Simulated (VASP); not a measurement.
# AlTl2 (P6/mmm) in VASP: single point with PBE

Aim: the single point of AlTl2 with PBE.

All numbers are computed with VASP 6.6.1; they aren't measurements. Logs are shortened: lines on timing, memory, paths and dates and some standing lists are left out, and cuts for length are marked.

## Step 1: The cell of the first run

It takes space group P6/mmm (No. 191, hexagonal). The conventional cell has a = 5.633 Å, b = 5.633 Å, c = 3.073 Å, α = 90.00°, β = 90.00°, γ = 120.00°. Al (site symmetry 6/mmm) has 2 Al at 3.07 Å and 12 Tl at 3.60 Å within 4.0 Å. Within 4.0 Å of Tl (site symmetry -6m2) lie 5 Tl at 3.07 to 3.25 Å and 6 Al at 3.60 Å.

The cell was generated, and may not be a known phase.

## Step 2: Single point, PBE

INCAR reads:

```
PREC = Accurate
ENCUT = 500
EDIFF = 1E-6
ISMEAR = 0
SIGMA = 0.1
LREAL = F
LASPH = T
NELM = 120
ALGO = Normal
ISIF = 2
LWAVE = F
LCHARG = F
GGA = PE
NBANDS = 22
GGA_COMPAT = F
```

KPOINTS reads:

```
regular mesh
0
Gamma
  6 6 4
```

POSCAR reads:

```
AlTl2
1.0
    5.6331180137      0.0000000038      0.0000000000
   -2.8165590101      4.8784233005      0.0000000000
    0.0000000000      0.0000000000      3.0733934778
Al Tl
1 2
Direct
    0.0000000000      0.0000000000      0.0000000000
    0.3333333333      0.6666666667      0.5000000000
    0.6666666667      0.3333333333      0.5000000000
```

Potentials or basis: VASP PAW PBE potentials, release 64 (Al, Tl_d).

The run is started by

```console
> cat potpaw_PBE.64/Al/POTCAR potpaw_PBE.64/Tl_d/POTCAR > POTCAR
> mpirun -np 1 vasp_std > vasp.out
```

OUTCAR:

```text
PREC = Accurate
   ENCUT = 500
   EDIFF = 1E-6
   ISMEAR = 0
   LREAL = F
   LASPH = T
   NELM = 120
   ISIF = 2
   GGA = PE

 ion  position               nearest neighbor table
   1  0.000  0.000  0.000-   2 3.60   3 3.60   2 3.60   3 3.60   2 3.60   2 3.60   3 3.60   3 3.60
                             3 3.60   3 3.60   2 3.60   2 3.60
   2  0.333  0.667  0.500-   3 3.25   3 3.25   3 3.25   1 3.60   1 3.60   1 3.60   1 3.60   1 3.60
                             1 3.60
   3  0.667  0.333  0.500-   2 3.25   2 3.25   2 3.25   1 3.60   1 3.60   1 3.60   1 3.60   1 3.60
                             1 3.60

  LATTYP: Found a hexagonal cell.
 ALAT       =     5.6331180137
 C/A-ratio  =     0.5455936606

  Lattice vectors:

 A1 = (   5.6331180137,   0.0000000038,   0.0000000000)
 A2 = (  -2.8165590101,   4.8784233005,   0.0000000000)
 A3 = (   0.0000000000,   0.0000000000,   3.0733934778)

Analysis of symmetry for initial positions (statically):
=====================================================================
 Subroutine PRICEL returns:
 Original cell was already a primitive cell.

 Routine SETGRP: Setting up the symmetry group for a
 hexagonal supercell.

 Subroutine GETGRP returns: Found 24 space group operations
 (whereof 24 operations were pure point group operations)
 out of a pool of 24 trial point group operations.

The static configuration has the point symmetry D_6h.

Analysis of symmetry for dynamics (positions and initial velocities):
=====================================================================
 Subroutine PRICEL returns:
 Original cell was already a primitive cell.

 Routine SETGRP: Setting up the symmetry group for a
 hexagonal supercell.

 Subroutine GETGRP returns: Found 24 space group operations
 (whereof 24 operations were pure point group operations)
 out of a pool of 24 trial point group operations.

The dynamic configuration has the point symmetry D_6h.

 Subroutine INISYM returns: Found 24 space group operations
 (whereof 24 operations are pure point group operations),
 and found     1 'primitive' translations

----------------------------------------------------------------------------------------

                                     Primitive cell

  volume of cell :      84.4591

  direct lattice vectors                    reciprocal lattice vectors
     5.633118014  0.000000004  0.000000000     0.177521578  0.102492131  0.000000000
    -2.816559010  4.878423300  0.000000000    -0.000000000  0.204984262  0.000000000
     0.000000000  0.000000000  3.073393478     0.000000000  0.000000000  0.325373242

  length of vectors
     5.633118014  5.633118014  3.073393478     0.204984262  0.204984262  0.325373242

  position of ions in fractional coordinates (direct lattice)
     0.000000000  0.000000000  0.000000000
     0.333333333  0.666666667  0.500000000
     0.666666667  0.333333333  0.500000000

  ion indices of the primitive-cell ions
   primitive index   ion index
                 1           1
                 2           2
                 3           3

----------------------------------------------------------------------------------------

 KPOINTS: regular mesh

Automatic generation of k-mesh.
 Grid dimensions read from file:
 generate k-points for:    6    6    4

 Generating k-lattice:

  Cartesian coordinates                     Fractional coordinates (reciprocal lattice)
     0.029586930  0.017082022  0.000000000     0.166666667 -0.000000000  0.000000000
    -0.000000000  0.034164044  0.000000000     0.000000000  0.166666667  0.000000000
     0.000000000  0.000000000  0.081343311     0.000000000  0.000000000  0.250000000

  Length of vectors
     0.034164044  0.034164044  0.081343311

  Shift w.r.t. Gamma in fractional coordinates (k-lattice)
     0.000000000  0.000000000  0.000000000

 Subroutine IBZKPT returns following result:
 ===========================================

 Found     21 irreducible k-points:

 Following reciprocal coordinates:
            Coordinates               Weight
  0.000000  0.000000  0.000000      1.000000
  0.166667  0.000000  0.000000      6.000000
  0.333333  0.000000  0.000000      6.000000
  0.500000  0.000000  0.000000      3.000000
  0.166667  0.166667  0.000000      6.000000
  0.333333  0.166667  0.000000     12.000000
[... 13 lines left out ...]
  0.333333  0.166667  0.500000     12.000000
  0.333333  0.333333  0.500000      2.000000
   k-points           NKPTS =     21   k-points in BZ     NKDIM =     21   number of bands    NBANDS=     22
   number of dos      NEDOS =    301   number of ions     NIONS =      3
   total plane-waves  NPLWV =  42336
   dimension x,y,z NGX =    42 NGY =   42 NGZ =   24
   dimension x,y,z NGXF=    84 NGYF=   84 NGZF=   48
   ions per type =               1   2
   NGX,Y,Z   is equivalent  to a cutoff of  12.40, 12.40, 12.98 a.u.
   NGXF,Y,Z  is equivalent  to a cutoff of  24.79, 24.79, 25.96 a.u.
 SYSTEM =  unknown system
   PREC   = accura    normal or accurate (medium, high low for compatibility)
   ISTART =      0    job   : 0-new  1-cont  2-samecut
   ICHARG =      2    charge: 1-file 2-atom 10-const
   ISPIN  =      1    spin polarized calculation?
   LNONCOLLINEAR =      F non collinear calculations
   LSORBIT =      F    spin-orbit coupling
   LASPH  =      T    aspherical Exc in radial PAW
   ENCUT  =  500.0 eV  36.75 Ry    6.06 a.u.  10.27 10.27  5.60*2*pi/ulx,y,z
   NELM   =    120;   NELMIN=  2; NELMDL= -5     # of ELM steps
   EDIFF  = 0.1E-05   stopping-criterion for ELM
   LREAL  =      F    real-space projection
   EDIFFG = 0.1E-04   stopping-criterion for IOM
   NSW    =      0    number of steps for IOM
   IBRION =     -1    ionic relax: 0-MD 1-quasi-New 2-CG
   NFREE  =      0    steps in history (QN), initial steepest desc. (CG)
   ISIF   =      2    stress and relaxation
   ISYM   =      2    0-nonsym 1-usesym 2-fastsym
   POTIM  = 0.5000    time-step for ionic-motion
   TEBEG  =    0.0;   TEEND  =   0.0 temperature during run
   PSTRESS=    0.0 pullay stress
   NELECT =      29.0000    total number of electrons
   NUPDOWN=      -1.0000    fix difference up-down
   EMIN   =  10.00;   EMAX   =-10.00  energy-range for DOS
   EFERMI =   0.00;   METHOD = LEGACY
   ISMEAR =     0;   SIGMA  =   0.10  broadening in eV -4-tet -1-fermi 0-gaus
   EFERMI_NEDOS =   21; number of points for ismear=-14 and -15
   IALGO  =     38    algorithm
   IMIX   =      4    mixing-type and parameters
     AMIX     =   0.40;   BMIX     =  1.00
     AMIX_MAG =   1.60;   BMIX_MAG =  1.00
  volume/ion in A,a.u.               =      28.15       189.99
  Fermi-wavevector in a.u.,A,eV,Ry     =   1.146371  2.166328 17.880332  1.314167
  Thomas-Fermi vector in A             =   2.283056
   LORBIT       =      0    0 simple, 1 ext, 2 COOP (PROOUT), +10 PAW based schemes
   GGA     = PE    functional components
   LHFCALC =     F    Hartree Fock is set to
   AEXX    =    0.0000 exact exchange contribution
   IVDW    =     0    specifies the selected vdW correction
   LEPSILON=     F    determine dielectric tensor
   LRPA    =     F    only Hartree local field effects (RPA)
 non-spin polarized calculation
 Gauss-broadening in eV      SIGMA  =   0.10
  energy-cutoff  :      500.00
  volume of cell :       84.46
 maximum number of plane-waves:      2165
 NGX is ok and might be reduce to    42

 number of electron      28.9999988 magnetization

 Free energy of the ion-electron system (eV)
  ---------------------------------------------------
  ext. energy  EPLUGINS =         0.00000000
  ---------------------------------------------------
  free energy    TOTEN  =        -7.42051730 eV

  energy without entropy =       -7.41197917  energy(sigma->0) =       -7.41624824

 E-fermi :   5.5736     XC(G=0):  -9.6256

 val. band max:        5.5541597903   @ k =   0.1667   0.0000   0.2500
 cond. band min:       5.5773237836   @ k =   0.1667   0.1667   0.5000
 fundamental gap:      0.0231639933
 Fermi energy:         5.5736189327

 k-point     1 :       0.0000    0.0000    0.0000
  band No.  band energies     occupation
      1      -6.5427      2.00000
      2      -6.3712      2.00000
      3      -5.9265      2.00000
      4      -5.9265      2.00000
      5      -5.7620      2.00000
      6      -5.7620      2.00000
[... 14 lines left out ...]
     21      14.5030      0.00000
     22      16.5621      0.00000

 k-point     2 :       0.1667    0.0000    0.0000
  band No.  band energies     occupation
      1      -6.5337      2.00000
      2      -6.3835      2.00000
      3      -5.9845      2.00000
      4      -5.9685      2.00000
      5      -5.7278      2.00000
      6      -5.6916      2.00000
[... 14 lines left out ...]
     21      14.7461      0.00000
     22      16.1216      0.00000

 k-point     3 :       0.3333    0.0000    0.0000
  band No.  band energies     occupation
      1      -6.5102      2.00000
      2      -6.4147      2.00000
      3      -6.0524      2.00000
      4      -6.0285      2.00000
      5      -5.6836      2.00000
      6      -5.6292      2.00000
[... 14 lines left out ...]
     21      14.8105      0.00000
     22      15.2847      0.00000

 k-point     4 :       0.5000    0.0000    0.0000
  band No.  band energies     occupation
      1      -6.4899      2.00000
      2      -6.4392      2.00000
      3      -6.0777      2.00000
      4      -6.0531      2.00000
      5      -5.6670      2.00000
      6      -5.6323      2.00000
[... 14 lines left out ...]
     21      13.7468      0.00000
     22      14.6382      0.00000

 k-point     5 :       0.1667    0.1667    0.0000
  band No.  band energies     occupation
      1      -6.5173      2.00000
      2      -6.4052      2.00000
      3      -6.0727      2.00000
      4      -5.9660      2.00000
      5      -5.7333      2.00000
      6      -5.6289      2.00000
[... 14 lines left out ...]
     21      14.5652      0.00000
     22      15.5903      0.00000

 k-point     6 :       0.3333    0.1667    0.0000
  band No.  band energies     occupation
      1      -6.4908      2.00000
      2      -6.4370      2.00000
      3      -6.1370      2.00000
      4      -5.9598      2.00000
      5      -5.7461      2.00000
      6      -5.6354      2.00000
[... 14 lines left out ...]
     21      14.4753      0.00000
     22      14.5966      0.00000

 k-point     7 :       0.3333    0.3333    0.0000
  band No.  band energies     occupation
      1      -6.4642      2.00000
      2      -6.4642      2.00000
      3      -6.1749      2.00000
      4      -5.8549      2.00000
      5      -5.8549      2.00000
      6      -5.6394      2.00000
[... 249 lines left out ...]
      6      -5.8794      2.00000
[... 14 lines left out ...]
     21      11.7402      0.00000
     22      12.7652      0.00000

 k-point    18 :       0.5000    0.0000    0.5000
  band No.  band energies     occupation
      1      -6.1945      2.00000
      2      -6.1248      2.00000
      3      -5.9928      2.00000
      4      -5.9892      2.00000
      5      -5.9664      2.00000
      6      -5.8717      2.00000
[... 14 lines left out ...]
     21      12.2350      0.00000
     22      13.3100      0.00000

 k-point    19 :       0.1667    0.1667    0.5000
  band No.  band energies     occupation
      1      -6.1876      2.00000
      2      -6.1314      2.00000
      3      -5.9814      2.00000
      4      -5.9477      2.00000
      5      -5.9076      2.00000
      6      -5.8806      2.00000
[... 14 lines left out ...]
     21      11.8657      0.00000
     22      11.8747      0.00000

 k-point    20 :       0.3333    0.1667    0.5000
  band No.  band energies     occupation
      1      -6.2065      2.00000
      2      -6.1011      2.00000
      3      -6.0371      2.00000
      4      -5.9842      2.00000
      5      -5.9194      2.00000
      6      -5.8654      2.00000
[... 14 lines left out ...]
     21      11.9319      0.00000
     22      13.4756      0.00000

 k-point    21 :       0.3333    0.3333    0.5000
  band No.  band energies     occupation
      1      -6.2193      2.00000
      2      -6.0651      2.00000
      3      -6.0422      2.00000
      4      -6.0422      2.00000
      5      -5.8566      2.00000
      6      -5.8536      2.00000
[... 14 lines left out ...]
     21       9.8221      0.00000
     22      13.1517      0.00000

------------------------ aborting loop because EDIFF is reached ----------------------------------------

  FORCE on cell =-STRESS in cart. coord.  units (eV):
  Direction    XX          YY          ZZ          XY          YZ          ZX
  --------------------------------------------------------------------------------------
  -------------------------------------------------------------------------------------
  Total        0.0064638      0.0064638     -0.1087345      0.0000000      0.0000000      0.0000000
  in kB        0.1226175      0.1226175     -2.0626781      0.0000000      0.0000000      0.0000000
  external PRESSURE =      -0.6058144 kB  Pullay stress =       0.0000000 kB

 VOLUME and BASIS-vectors are now :
 -----------------------------------------------------------------------------
  energy-cutoff  :      500.00
  volume of cell :       84.46
      direct lattice vectors                 reciprocal lattice vectors
     5.633118014  0.000000004  0.000000000     0.177521578  0.102492131  0.000000000
    -2.816559010  4.878423300  0.000000000    -0.000000000  0.204984262  0.000000000
     0.000000000  0.000000000  3.073393478     0.000000000  0.000000000  0.325373242

 POSITION                                       TOTAL-FORCE (eV/Angst)
 -----------------------------------------------------------------------------------
      0.00000      0.00000      0.00000        -0.000000      0.000000      0.000000
     -0.00000      3.25228      1.53670        -0.000000     -0.000000      0.000000
      2.81656      1.62614      1.53670         0.000000      0.000000      0.000000
 -----------------------------------------------------------------------------------
    total drift:                                0.000000      0.000000     -0.000000

  FREE ENERGIE OF THE ION-ELECTRON SYSTEM (eV)
  ---------------------------------------------------
  free  energy   TOTEN  =        -7.4205173004 eV

  energy  without entropy=       -7.4119791715  energy(sigma->0) =       -7.41624824
```

It took 30 s on 1 thread of Intel Xeon (Emerald Rapids), shared host; peak memory 0.21 GiB.

What came out:

| Quantity | Value |
| --- | --- |
| Free energy | -7.4205 eV |
| Pressure | -0.1 GPa |
| Band gap on the k mesh | zero (an odd number of electrons rules out a gap without spin polarisation) |

Stress tensor (GPa, compression positive):
```
 0.01  0.00  0.00
 0.00  0.01  0.00
 0.00  0.00 -0.21
```

Caveat: the k points lie up to 0.51 Å⁻¹ apart, too coarse for converged energies and pressures of a metal; spin-orbit coupling is left out, which moves the levels of the heavy elements.

The gap in the log of VASP goes by the Fermi energy; the results here count the filled bands.